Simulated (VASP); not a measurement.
# BN (P6_3mc) in VASP: single point with r2SCAN

Aim: the single point of BN with r2SCAN.

Program: VASP 6.6.1. These are calculated values, not measurements. Logs are shortened: lines on timing, memory, paths and dates and some standing lists are left out, and cuts for length are marked.

**1. The cell of the first run**

The structure is hexagonal, space group P6_3mc (No. 186). Conventional cell: a = 2.505 Å, b = 2.505 Å, c = 4.216 Å, α = 90.00°, β = 90.00°, γ = 120.00°. Within 2.1 Å of B (site symmetry 3m) lie 4 N at 1.54 to 1.58 Å. N (site symmetry 3m) has 4 B at 1.54 to 1.58 Å within 2.1 Å.

**2. Single point, r2SCAN (strained cell)**

File POSCAR:

```
BN
1.0
    2.5051775940      0.0000000000      0.0000000000
   -1.2525887970      2.1695474374      0.0000000000
    0.0000000000      0.0000000000      4.2164477516
B N
2 2
Direct
    0.3333333333      0.6666666667     -0.0001657249
    0.6666666667      0.3333333333      0.4998342751
    0.3333333333      0.6666666667      0.3741657249
    0.6666666667      0.3333333333      0.8741657249
```

File INCAR.step1:

```
SYSTEM = BN
ALGO = Normal
EDIFF = 1E-5
ENCUT = 1460
GGA = PE
GGA_COMPAT = .False.
ISMEAR = 0
LASPH = .True.
LCHARG = .False.
LREAL = .False.
LWAVE = .True.
NBANDS = 16
NELM = 120
PREC = Accurate
SIGMA = 0.02
```

File INCAR.step2:

```
SYSTEM = BN
ALGO = Normal
EDIFF = 1E-6
ENCUT = 1460
GGA_COMPAT = .False.
ISIF = 2
ISMEAR = 0
ISTART = 1
LASPH = .True.
LCHARG = .True.
LELF = .True.
LMIXTAU = .True.
LREAL = .False.
LVHAR = .True.
LWAVE = .False.
METAGGA = R2SCAN
NBANDS = 16
NELM = 120
PREC = Accurate
SIGMA = 0.02
```

File KPOINTS:

```
k-points
0
Gamma
  9 9 6
  0 0 0
```

Potentials or basis: VASP PAW PBE potentials, release 64 (B_h, N_h).

Started as:

```bash
> cat potpaw_PBE.64/B_h/POTCAR potpaw_PBE.64/N_h/POTCAR > POTCAR
> cp INCAR.step1 INCAR
> mpirun -np 1 vasp_std > vasp.out
> cp INCAR.step2 INCAR
> mpirun -np 1 vasp_std > vasp.out
```

OUTCAR:

```text
SYSTEM = BN
   EDIFF = 1E-6
   ENCUT = 1460
   ISIF = 2
   ISMEAR = 0
   ISTART = 1
   LASPH = .True.
   LREAL = .False.
   METAGGA = R2SCAN
   NELM = 120
   PREC = Accurate

 ion  position               nearest neighbor table
   1  0.333  0.667  1.000-
   2  0.667  0.333  0.500-
   3  0.333  0.667  0.374-
   4  0.667  0.333  0.874-

  LATTYP: Found a hexagonal cell.
 ALAT       =     2.5051775940
 C/A-ratio  =     1.6830933510

  Lattice vectors:

 A1 = (   2.5051775940,   0.0000000000,   0.0000000000)
 A2 = (  -1.2525887970,   2.1695474374,   0.0000000000)
 A3 = (   0.0000000000,   0.0000000000,   4.2164477516)

Analysis of symmetry for initial positions (statically):
=====================================================================
 Subroutine PRICEL returns:
 Original cell was already a primitive cell.

 Routine SETGRP: Setting up the symmetry group for a
 hexagonal supercell.

 Subroutine GETGRP returns: Found 12 space group operations
 (whereof  6 operations were pure point group operations)
 out of a pool of 24 trial point group operations.

The static configuration has the point symmetry C_3v.
 The point group associated with its full space group is C_6v.

Analysis of symmetry for dynamics (positions and initial velocities):
=====================================================================
 Subroutine PRICEL returns:
 Original cell was already a primitive cell.

 Routine SETGRP: Setting up the symmetry group for a
 hexagonal supercell.

 Subroutine GETGRP returns: Found 12 space group operations
 (whereof  6 operations were pure point group operations)
 out of a pool of 24 trial point group operations.

The dynamic configuration has the point symmetry C_3v.
 The point group associated with its full space group is C_6v.

 Subroutine INISYM returns: Found 12 space group operations
 (whereof  6 operations are pure point group operations),
 and found     1 'primitive' translations

----------------------------------------------------------------------------------------

                                     Primitive cell

  volume of cell :      22.9168

  direct lattice vectors                    reciprocal lattice vectors
     2.505177594  0.000000000  0.000000000     0.399173297  0.230462811  0.000000000
    -1.252588797  2.169547437  0.000000000     0.000000000  0.460925621  0.000000000
     0.000000000  0.000000000  4.216447752     0.000000000  0.000000000  0.237166463

  length of vectors
     2.505177594  2.505177594  4.216447752     0.460925621  0.460925621  0.237166463

  position of ions in fractional coordinates (direct lattice)
     0.333333333  0.666666667  0.999834275
     0.666666667  0.333333333  0.499834275
     0.333333333  0.666666667  0.374165725
     0.666666667  0.333333333  0.874165725

  ion indices of the primitive-cell ions
   primitive index   ion index
                 1           1
                 2           2
                 3           3
                 4           4

----------------------------------------------------------------------------------------

 KPOINTS: k-points

Automatic generation of k-mesh.
 Grid dimensions read from file:
 generate k-points for:    9    9    6

 Generating k-lattice:

  Cartesian coordinates                     Fractional coordinates (reciprocal lattice)
     0.044352589  0.025606979  0.000000000     0.111111111  0.000000000  0.000000000
     0.000000000  0.051213958  0.000000000     0.000000000  0.111111111  0.000000000
     0.000000000  0.000000000  0.039527744     0.000000000  0.000000000  0.166666667

  Length of vectors
     0.051213958  0.051213958  0.039527744

  Shift w.r.t. Gamma in fractional coordinates (k-lattice)
     0.000000000  0.000000000  0.000000000

 Subroutine IBZKPT returns following result:
 ===========================================

 Found     48 irreducible k-points:

 Following reciprocal coordinates:
            Coordinates               Weight
  0.000000  0.000000  0.000000      1.000000
  0.111111  0.000000  0.000000      6.000000
  0.222222  0.000000  0.000000      6.000000
  0.333333  0.000000  0.000000      6.000000
  0.444444  0.000000  0.000000      6.000000
  0.111111  0.111111  0.000000      6.000000
[... 16 lines left out ...]
  0.333333  0.222222  0.166667     24.000000
  0.333333  0.333333  0.166667      4.000000
 [... further k-points ...]
   k-points           NKPTS =     48   k-points in BZ     NKDIM =     48   number of bands    NBANDS=     16
   number of dos      NEDOS =    301   number of ions     NIONS =      4
   total plane-waves  NPLWV =  55296
   dimension x,y,z NGX =    32 NGY =   32 NGZ =   54
   dimension x,y,z NGXF=    64 NGYF=   64 NGZF=  108
   ions per type =               2   2
   NGX,Y,Z   is equivalent  to a cutoff of  21.24, 21.24, 21.29 a.u.
   NGXF,Y,Z  is equivalent  to a cutoff of  42.47, 42.47, 42.58 a.u.
 SYSTEM =  BN
   PREC   = accura    normal or accurate (medium, high low for compatibility)
   ISTART =      1    job   : 0-new  1-cont  2-samecut
   ICHARG =      0    charge: 1-file 2-atom 10-const
   ISPIN  =      1    spin polarized calculation?
   LNONCOLLINEAR =      F non collinear calculations
   LSORBIT =      F    spin-orbit coupling
   LASPH  =      T    aspherical Exc in radial PAW
   ENCUT  = 1460.0 eV 107.31 Ry   10.36 a.u.   7.80  7.80 13.14*2*pi/ulx,y,z
   NELM   =    120;   NELMIN=  2; NELMDL=  0     # of ELM steps
   EDIFF  = 0.1E-05   stopping-criterion for ELM
   LREAL  =      F    real-space projection
   EDIFFG = 0.1E-04   stopping-criterion for IOM
   NSW    =      0    number of steps for IOM
   IBRION =     -1    ionic relax: 0-MD 1-quasi-New 2-CG
   NFREE  =      0    steps in history (QN), initial steepest desc. (CG)
   ISIF   =      2    stress and relaxation
   ISYM   =      2    0-nonsym 1-usesym 2-fastsym
   POTIM  = 0.5000    time-step for ionic-motion
   TEBEG  =    0.0;   TEEND  =   0.0 temperature during run
   PSTRESS=    0.0 pullay stress
   NELECT =      16.0000    total number of electrons
   NUPDOWN=      -1.0000    fix difference up-down
   EMIN   =  10.00;   EMAX   =-10.00  energy-range for DOS
   EFERMI =   0.00;   METHOD = LEGACY
   ISMEAR =     0;   SIGMA  =   0.02  broadening in eV -4-tet -1-fermi 0-gaus
   EFERMI_NEDOS =   21; number of points for ismear=-14 and -15
   IALGO  =     38    algorithm
   IMIX   =      4    mixing-type and parameters
     AMIX     =   0.40;   BMIX     =  1.00
     AMIX_MAG =   1.60;   BMIX_MAG =  1.00
  volume/ion in A,a.u.               =       5.73        38.66
  Fermi-wavevector in a.u.,A,eV,Ry     =   1.452323  2.744493 28.698000  2.109244
  Thomas-Fermi vector in A             =   2.569719
   LORBIT       =      0    0 simple, 1 ext, 2 COOP (PROOUT), +10 PAW based schemes
   METAGGA = R2SCAN    functional components
   LHFCALC =     F    Hartree Fock is set to
   AEXX    =    0.0000 exact exchange contribution
   IVDW    =     0    specifies the selected vdW correction
   LEPSILON=     F    determine dielectric tensor
   LRPA    =     F    only Hartree local field effects (RPA)
 non-spin polarized calculation
 Gauss-broadening in eV      SIGMA  =   0.02
  energy-cutoff  :     1460.00
  volume of cell :       22.92
 maximum number of plane-waves:      2949
 NGX is ok and might be reduce to    32

 number of electron      16.0000000 magnetization

 Free energy of the ion-electron system (eV)
  ---------------------------------------------------
  ext. energy  EPLUGINS =         0.00000000
  ---------------------------------------------------
  free energy    TOTEN  =       -38.29148045 eV

  energy without entropy =      -38.29148045  energy(sigma->0) =      -38.29148045

 E-fermi :   9.7149     XC(G=0): -13.9113

 val. band max:        9.5464666817   @ k =   0.0000   0.0000   0.0000
 cond. band min:      15.1565523389   @ k =   0.3333   0.3333   0.0000
 fundamental gap:      5.6100856572
 Fermi energy:         9.7148986482

 k-point     1 :       0.0000    0.0000    0.0000
  band No.  band energies     occupation
      1     -12.3059      2.00000
      2      -8.0916      2.00000
      3      -2.1192      2.00000
      4       7.4075      2.00000
      5       7.4076      2.00000
      6       9.1713      2.00000
[... 8 lines left out ...]
     15      22.5704      0.00000
     16      27.1522      0.00000

 k-point     2 :       0.1111    0.0000    0.0000
  band No.  band energies     occupation
      1     -12.0175      2.00000
      2      -7.8669      2.00000
      3      -1.8322      2.00000
      4       6.1417      2.00000
      5       6.8891      2.00000
      6       8.4896      2.00000
[... 8 lines left out ...]
     15      23.4213      0.00000
     16      26.6501      0.00000

 k-point     3 :       0.2222    0.0000    0.0000
  band No.  band energies     occupation
      1     -11.1704      2.00000
      2      -7.2505      2.00000
      3      -0.9926      2.00000
      4       3.4407      2.00000
      5       5.8373      2.00000
      6       6.1218      2.00000
[... 8 lines left out ...]
     15      25.4372      0.00000
     16      26.1141      0.00000

 k-point     4 :       0.3333    0.0000    0.0000
  band No.  band energies     occupation
      1      -9.8398      2.00000
      2      -6.5143      2.00000
      3       0.2988      2.00000
      4       0.8039      2.00000
      5       3.5348      2.00000
      6       4.8970      2.00000
[... 8 lines left out ...]
     15      26.7394      0.00000
     16      27.6115      0.00000
[... 324 lines left out ...]
 k-point    22 :       0.2222    0.2222    0.1667
  band No.  band energies     occupation
      1      -8.9481      2.00000
      2      -6.4682      2.00000
      3       0.5452      2.00000
      4       1.6514      2.00000
      5       2.3538      2.00000
      6       3.6595      2.00000
[... 8 lines left out ...]
     15      26.0839      0.00000
     16      27.4290      0.00000

 k-point    23 :       0.3333    0.2222    0.1667
  band No.  band energies     occupation
      1      -7.5653      2.00000
      2      -6.2830      2.00000
      3      -0.1749      2.00000
      4       0.9740      2.00000
      5       2.0729      2.00000
      6       3.4492      2.00000
[... 8 lines left out ...]
     15      27.0307      0.00000
     16      27.6579      0.00000

 k-point    24 :       0.3333    0.3333    0.1667
  band No.  band energies     occupation
      1      -6.6133      2.00000
      2      -6.6133      2.00000
      3      -0.0849      2.00000
      4       1.1885      2.00000
      5       1.1885      2.00000
      6       3.1647      2.00000
[... 8 lines left out ...]
     15      27.1679      0.00000
     16      27.1679      0.00000

 [... further k-points ...]
[... 5 lines left out ...]
  --------------------------------------------------------------------------------------
  -------------------------------------------------------------------------------------
  Total        2.5115101      2.5115101     -0.1296133     -0.0000000      0.0000000      0.0000000
  in kB      175.5864988    175.5864988     -9.0616192     -0.0000000      0.0000000      0.0000000
  external PRESSURE =     114.0371261 kB  Pullay stress =       0.0000000 kB

 VOLUME and BASIS-vectors are now :
 -----------------------------------------------------------------------------
  energy-cutoff  :     1460.00
  volume of cell :       22.92
      direct lattice vectors                 reciprocal lattice vectors
     2.505177594  0.000000000  0.000000000     0.399173297  0.230462811  0.000000000
    -1.252588797  2.169547437  0.000000000     0.000000000  0.460925621  0.000000000
     0.000000000  0.000000000  4.216447752     0.000000000  0.000000000  0.237166463

 POSITION                                       TOTAL-FORCE (eV/Angst)
 -----------------------------------------------------------------------------------
     -0.00000      1.44636      4.21575         0.000000      0.000000      0.004763
      1.25259      0.72318      2.10753        -0.000000      0.000000      0.004763
     -0.00000      1.44636      1.57765        -0.000000      0.000000     -0.004763
      1.25259      0.72318      3.68587        -0.000000      0.000000     -0.004763
 -----------------------------------------------------------------------------------
    total drift:                               -0.000000      0.000000      0.006583

  FREE ENERGIE OF THE ION-ELECTRON SYSTEM (eV)
  ---------------------------------------------------
  free  energy   TOTEN  =       -38.2914804487 eV

  energy  without entropy=      -38.2914804487  energy(sigma->0) =      -38.29148045
```

Run time: 3.3 min. Hardware: 1 thread of AMD EPYC 7R13 (Zen 3), shared host; peak memory 0.23 GiB.

What came out:

```yaml
Free_energy: -38.2915 eV
Pressure: 11.4 GPa
Largest_force: 0.005 eV/Å
Band_gap_on_the_k_mesh: 5.61 eV (least direct gap 8.90 eV)
```

Forces in eV/Å, atoms in the order of the input:
```
B    0.000  0.000  0.005
B    0.000  0.000  0.005
N    0.000  0.000 -0.005
N    0.000  0.000 -0.005
```

Caveat: the cell differs from its parent crystal (strained cell); the stress differs along the axes, from -1 to 18 GPa; the PAW data sets were made with another functional, which shifts forces and pressure a little. A k mesh can miss the band edges.
